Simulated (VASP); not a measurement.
# Hf (Fm-3m) in VASP: single point with r2SCAN

Aim: the single point of Hf with r2SCAN.

Everything below comes from runs of VASP 6.6.1. Logs are shortened: lines on timing, memory, paths and dates and some standing lists are left out, and cuts for length are marked.

## (1) The cell of the first run

The structure is cubic, space group Fm-3m (No. 225). Conventional cell: a = 4.786 Å, b = 4.786 Å, c = 4.786 Å, α = 90.00°, β = 90.00°, γ = 90.00°. Hf (site symmetry m-3m) has 12 Hf at 3.38 Å within 4.4 Å.

This isn't the form of Hf at room conditions, which is hcp.

## (2) Single point, r2SCAN

POSCAR

```
Hf
1.0
    0.0000000000      2.3928750000      2.3928750000
    2.3928750000      0.0000000000      2.3928750000
    2.3928750000      2.3928750000      0.0000000000
Hf
1
Direct
    0.0000000000      0.0000000000      0.0000000000
```

INCAR.step1

```
SYSTEM = Hf
PREC = Accurate ; ENCUT = 550
ISMEAR = 1 ; SIGMA = 0.2802
LREAL = .FALSE. ; LASPH = .TRUE.
NELM = 120 ; NBANDS = 11
GGA = PE ; ALGO = Normal
EDIFF = 1E-5 ; LWAVE = .TRUE.
LCHARG = .FALSE. ; GGA_COMPAT = .FALSE.
```

INCAR.step2

```
SYSTEM = Hf
PREC = Accurate ; ENCUT = 550
EDIFF = 1E-6 ; ISMEAR = 1
SIGMA = 0.2802 ; LREAL = .FALSE.
LASPH = .TRUE. ; NELM = 120
ALGO = Normal ; ISIF = 2
LWAVE = .FALSE. ; LCHARG = .FALSE.
METAGGA = R2SCAN ; LMIXTAU = .TRUE.
NBANDS = 11 ; ISTART = 1
GGA_COMPAT = .FALSE.
```

KPOINTS

```
regular mesh
0
G
  12 12 12
  0 0 0
```

Potentials or basis: VASP PAW PBE potentials, release 64 (Hf_pv).

Launch:

```console
$ cat potpaw_PBE.64/Hf_pv/POTCAR > POTCAR
$ cp INCAR.step1 INCAR
$ mpirun -np 1 vasp_std > vasp.out
$ cp INCAR.step2 INCAR
$ mpirun -np 1 vasp_std > vasp.out
```

OUTCAR:

```text
SYSTEM = Hf
   PREC = Accurate
   ENCUT = 550
   EDIFF = 1E-6
   ISMEAR = 1
   LREAL = .FALSE.
   LASPH = .TRUE.
   NELM = 120
   ISIF = 2
   METAGGA = R2SCAN
   ISTART = 1

 ion  position               nearest neighbor table
   1  0.000  0.000  0.000-

  LATTYP: Found a face centered cubic cell.
 ALAT       =     4.7857500000

  Lattice vectors:

 A1 = (   0.0000000000,   2.3928750000,   2.3928750000)
 A2 = (   2.3928750000,   0.0000000000,   2.3928750000)
 A3 = (   2.3928750000,   2.3928750000,   0.0000000000)

Analysis of symmetry for initial positions (statically):
=====================================================================
 Subroutine PRICEL returns:
 Original cell was already a primitive cell.

 Routine SETGRP: Setting up the symmetry group for a
 face centered cubic supercell.

 Subroutine GETGRP returns: Found 48 space group operations
 (whereof 48 operations were pure point group operations)
 out of a pool of 48 trial point group operations.

The static configuration has the point symmetry O_h .

Analysis of symmetry for dynamics (positions and initial velocities):
=====================================================================
 Subroutine PRICEL returns:
 Original cell was already a primitive cell.

 Routine SETGRP: Setting up the symmetry group for a
 face centered cubic supercell.

 Subroutine GETGRP returns: Found 48 space group operations
 (whereof 48 operations were pure point group operations)
 out of a pool of 48 trial point group operations.

The dynamic configuration has the point symmetry O_h .

 Subroutine INISYM returns: Found 48 space group operations
 (whereof 48 operations are pure point group operations),
 and found     1 'primitive' translations

----------------------------------------------------------------------------------------

                                     Primitive cell

  volume of cell :      27.4025

  direct lattice vectors                    reciprocal lattice vectors
     0.000000000  2.392875000  2.392875000    -0.208953665  0.208953665  0.208953665
     2.392875000  0.000000000  2.392875000     0.208953665 -0.208953665  0.208953665
     2.392875000  2.392875000  0.000000000     0.208953665  0.208953665 -0.208953665

  length of vectors
     3.384036278  3.384036278  3.384036278     0.361918363  0.361918363  0.361918363

  position of ions in fractional coordinates (direct lattice)
     0.000000000  0.000000000  0.000000000

  ion indices of the primitive-cell ions
   primitive index   ion index
                 1           1

----------------------------------------------------------------------------------------

 KPOINTS: regular mesh

Automatic generation of k-mesh.
 Grid dimensions read from file:
 generate k-points for:   12   12   12

 Generating k-lattice:

  Cartesian coordinates                     Fractional coordinates (reciprocal lattice)
    -0.017412805  0.017412805  0.017412805     0.083333333  0.000000000  0.000000000
     0.017412805 -0.017412805  0.017412805     0.000000000  0.083333333  0.000000000
     0.017412805  0.017412805 -0.017412805     0.000000000  0.000000000  0.083333333

  Length of vectors
     0.030159864  0.030159864  0.030159864

  Shift w.r.t. Gamma in fractional coordinates (k-lattice)
     0.000000000  0.000000000  0.000000000

 Subroutine IBZKPT returns following result:
 ===========================================

 Found     72 irreducible k-points:

 Following reciprocal coordinates:
            Coordinates               Weight
  0.000000  0.000000  0.000000      1.000000
  0.083333  0.000000  0.000000      8.000000
  0.166667  0.000000  0.000000      8.000000
  0.250000  0.000000  0.000000      8.000000
  0.333333  0.000000  0.000000      8.000000
  0.416667  0.000000  0.000000      8.000000
[... 16 lines left out ...]
  0.500000  0.166667  0.000000     24.000000
 -0.416667  0.166667  0.000000     24.000000
 [... further k-points ...]
   k-points           NKPTS =     72   k-points in BZ     NKDIM =     72   number of bands    NBANDS=     11
   number of dos      NEDOS =    301   number of ions     NIONS =      1
   total plane-waves  NPLWV =  21952
   dimension x,y,z NGX =    28 NGY =   28 NGZ =   28
   dimension x,y,z NGXF=    56 NGYF=   56 NGZF=   56
   ions per type =               1
   NGX,Y,Z   is equivalent  to a cutoff of  13.76, 13.76, 13.76 a.u.
   NGXF,Y,Z  is equivalent  to a cutoff of  27.51, 27.51, 27.51 a.u.
 SYSTEM =  Hf
   PREC   = accura    normal or accurate (medium, high low for compatibility)
   ISTART =      1    job   : 0-new  1-cont  2-samecut
   ICHARG =      0    charge: 1-file 2-atom 10-const
   ISPIN  =      1    spin polarized calculation?
   LNONCOLLINEAR =      F non collinear calculations
   LSORBIT =      F    spin-orbit coupling
   LASPH  =      T    aspherical Exc in radial PAW
   ENCUT  =  550.0 eV  40.42 Ry    6.36 a.u.   6.47  6.47  6.47*2*pi/ulx,y,z
   NELM   =    120;   NELMIN=  2; NELMDL=  0     # of ELM steps
   EDIFF  = 0.1E-05   stopping-criterion for ELM
   LREAL  =      F    real-space projection
   EDIFFG = 0.1E-04   stopping-criterion for IOM
   NSW    =      0    number of steps for IOM
   IBRION =     -1    ionic relax: 0-MD 1-quasi-New 2-CG
   NFREE  =      0    steps in history (QN), initial steepest desc. (CG)
   ISIF   =      2    stress and relaxation
   ISYM   =      2    0-nonsym 1-usesym 2-fastsym
   POTIM  = 0.5000    time-step for ionic-motion
   TEBEG  =    0.0;   TEEND  =   0.0 temperature during run
   PSTRESS=    0.0 pullay stress
   NELECT =      10.0000    total number of electrons
   NUPDOWN=      -1.0000    fix difference up-down
   EMIN   =  10.00;   EMAX   =-10.00  energy-range for DOS
   EFERMI =   0.00;   METHOD = LEGACY
   ISMEAR =     1;   SIGMA  =   0.28  broadening in eV -4-tet -1-fermi 0-gaus
   EFERMI_NEDOS =   21; number of points for ismear=-14 and -15
   IALGO  =     38    algorithm
   IMIX   =      4    mixing-type and parameters
     AMIX     =   0.40;   BMIX     =  1.00
     AMIX_MAG =   1.60;   BMIX_MAG =  1.00
  volume/ion in A,a.u.               =      27.40       184.92
  Fermi-wavevector in a.u.,A,eV,Ry     =   1.169889  2.210770 18.621495  1.368641
  Thomas-Fermi vector in A             =   2.306356
   LORBIT       =      0    0 simple, 1 ext, 2 COOP (PROOUT), +10 PAW based schemes
   METAGGA = R2SCAN    functional components
   LHFCALC =     F    Hartree Fock is set to
   AEXX    =    0.0000 exact exchange contribution
   IVDW    =     0    specifies the selected vdW correction
   LEPSILON=     F    determine dielectric tensor
   LRPA    =     F    only Hartree local field effects (RPA)
 non-spin polarized calculation
 Methfessel and Paxton  Order N= 1 SIGMA  =   0.28
  energy-cutoff  :      550.00
  volume of cell :       27.40
 maximum number of plane-waves:       821
 NGX is ok and might be reduce to    28

 number of electron       9.9999999 magnetization

 Free energy of the ion-electron system (eV)
  ---------------------------------------------------
  ext. energy  EPLUGINS =         0.00000000
  ---------------------------------------------------
  free energy    TOTEN  =       -44.77880352 eV

  energy without entropy =      -44.78207229  energy(sigma->0) =      -44.77989311

 E-fermi :   3.3337     XC(G=0): -11.1988

 val. band max:        3.2943869071   @ k =  -0.3333   0.3333   0.1667
 cond. band min:       3.3344847460   @ k =  -0.3333   0.3333   0.0833
 fundamental gap:      0.0400978389
 Fermi energy:         3.3337358359

 k-point     1 :       0.0000    0.0000    0.0000
  band No.  band energies     occupation
      1     -28.6003      2.00000
      2     -28.6003      2.00000
      3     -28.6003      2.00000
      4      -3.5317      2.00000
      5       4.7530     -0.00000
      6       4.7530     -0.00000
      7       4.7530     -0.00000
      8       7.0871     -0.00000
      9       7.0872     -0.00000
     10      14.5024      0.00000
     11      14.5192      0.00000

 k-point     2 :       0.0833    0.0000    0.0000
  band No.  band energies     occupation
      1     -28.6288      2.00000
      2     -28.6041      2.00000
      3     -28.6041      2.00000
      4      -3.3308      2.00000
      5       4.5489     -0.00000
      6       4.8454     -0.00000
      7       4.8454     -0.00000
      8       6.9985     -0.00000
      9       6.9985     -0.00000
     10      14.5191      0.00000
     11      14.9343      0.00000

 k-point     3 :       0.1667    0.0000    0.0000
  band No.  band energies     occupation
      1     -28.7058      2.00000
      2     -28.6146      2.00000
      3     -28.6146      2.00000
      4      -2.7549      2.00000
      5       4.0668     -0.00136
      6       5.0364     -0.00000
      7       5.0364     -0.00000
      8       6.8774     -0.00000
      9       6.8774     -0.00000
     10      14.5184      0.00000
     11      15.4641      0.00000

 k-point     4 :       0.2500    0.0000    0.0000
  band No.  band energies     occupation
      1     -28.8094      2.00000
      2     -28.6288      2.00000
      3     -28.6288      2.00000
      4      -1.8924      2.00000
      5       3.5507      0.03366
      6       5.0766     -0.00000
      7       5.0766     -0.00000
      8       7.0744     -0.00000
      9       7.0744     -0.00000
     10      14.0696      0.00000
     11      14.5221      0.00000
[... 239 lines left out ...]
 k-point    22 :       0.4167    0.1667    0.0000
  band No.  band energies     occupation
      1     -28.9262      2.00000
      2     -28.6962      2.00000
      3     -28.6802      2.00000
      4      -0.0191      2.00000
      5       2.7782      2.01691
      6       4.1376     -0.00038
      7       5.4733     -0.00000
      8       7.8202     -0.00000
      9       8.5798     -0.00000
     10      12.1647      0.00000
     11      14.5208      0.00000

 k-point    23 :       0.5000    0.1667    0.0000
  band No.  band energies     occupation
      1     -28.9694      2.00000
      2     -28.7181      2.00000
      3     -28.6806      2.00000
      4       0.6643      2.00000
      5       2.6941      2.00578
      6       4.0351     -0.00228
      7       5.3035     -0.00000
      8       8.7067     -0.00000
      9       8.8340     -0.00000
     10      10.6720      0.00000
     11      14.5205      0.00000

 k-point    24 :      -0.4167    0.1667    0.0000
  band No.  band energies     occupation
      1     -28.9729      2.00000
      2     -28.7316      2.00000
      3     -28.6723      2.00000
      4       0.7882      2.00000
      5       2.7677      2.01497
      6       3.9922     -0.00441
      7       5.2341     -0.00000
      8       8.2234     -0.00000
      9       9.2506      0.00000
     10      10.6966      0.00000
     11      14.5205      0.00000

 [... further k-points ...]

------------------------ aborting loop because EDIFF is reached ----------------------------------------

  FORCE on cell =-STRESS in cart. coord.  units (eV):
  Direction    XX          YY          ZZ          XY          YZ          ZX
  --------------------------------------------------------------------------------------
  -------------------------------------------------------------------------------------
  Total       -2.6992881     -2.6992881     -2.6992881      0.0000000     -0.0000000      0.0000000
  in kB     -157.8228177   -157.8228177   -157.8228177      0.0000000     -0.0000000      0.0000000
  external PRESSURE =    -157.8228177 kB  Pullay stress =       0.0000000 kB

 VOLUME and BASIS-vectors are now :
 -----------------------------------------------------------------------------
  energy-cutoff  :      550.00
  volume of cell :       27.40
      direct lattice vectors                 reciprocal lattice vectors
     0.000000000  2.392875000  2.392875000    -0.208953665  0.208953665  0.208953665
     2.392875000  0.000000000  2.392875000     0.208953665 -0.208953665  0.208953665
     2.392875000  2.392875000  0.000000000     0.208953665  0.208953665 -0.208953665

 POSITION                                       TOTAL-FORCE (eV/Angst)
 -----------------------------------------------------------------------------------
      0.00000      0.00000      0.00000         0.000000      0.000000      0.000000
 -----------------------------------------------------------------------------------
    total drift:                               -0.000000     -0.000000     -0.000000

  FREE ENERGIE OF THE ION-ELECTRON SYSTEM (eV)
  ---------------------------------------------------
  free  energy   TOTEN  =       -44.7788035240 eV

  energy  without entropy=      -44.7820722900  energy(sigma->0) =      -44.77989311
```

It took 93 s on 1 thread of Intel Xeon 8481C, shared host; peak memory 0.18 GiB.

Results:

```
Free energy            : -44.7788 eV
Pressure               : -15.8 GPa
Band gap on the k mesh : zero (bands 5 and 6 overlap by 1.82 eV)
```

Caveat: the cell stands under tension; the PAW data sets were made with another functional, which shifts forces and pressure a little; spin-orbit coupling is left out, which moves the levels of the heavy elements.

The gap in the log of VASP goes by the Fermi energy; the results here count the filled bands.